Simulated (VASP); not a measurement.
# B: single point with BLYP

Crystal: B.

```
B
1.0
     2.96111    0.00000    0.00000
    -1.48055    2.56440    0.00000
     0.00000    0.00000    2.97456
B
3
Direct
  0.00000 0.00000 0.00000
  0.33333 0.66667 0.50000
  0.66667 0.33333 0.50000
```

This isn't the form of B at room conditions, which is rhombohedral.

* Program: VASP 6.6.1
* Task: single point
* Functional: BLYP
* Potentials or basis: VASP PAW PBE potentials, release 64 (B)
* Cutoff: 500 eV
* k mesh: 14 × 14 × 12
* Occupations: fermi-dirac, width 0.1 eV
* Spin: no spin polarisation

The pressure is -13.1 GPa. The band gap on the k mesh is zero (an odd number of electrons rules out a gap without spin polarisation).

Stress tensor (GPa, compression positive):
```
-15.72   0.00   0.00
  0.00 -15.72   0.00
  0.00   0.00  -7.84
```

Levels at points of the mesh, in eV from the Fermi level:
```
           k point  band 2  band 3  band 4  band 5  band 6  band 7
(0.00, 0.00, 0.00)   -3.88   -0.85   -0.85    1.09    1.17    1.17
(0.50, 0.00, 0.00)  -10.88   -4.73    0.92    0.99    1.52    4.12
(0.00, 0.00, 0.50)  -11.02   -0.21   -0.21    3.52    3.52    6.54
(0.50, 0.00, 0.50)   -8.13   -6.46   -5.85   -2.91    1.63    3.52
```

It took 38 s on 1 thread of Intel(R) Xeon(R) Processor (Emerald Rapids), with other jobs on the host, peak memory 0.15 GiB.

Caveat: the stress differs along the axes, from -16 to -8 GPa; the PAW data sets were made with another functional, which shifts forces and pressure a little; an odd number of electrons without spin polarisation forces a metal; a magnetic or distorted state may lie lower.
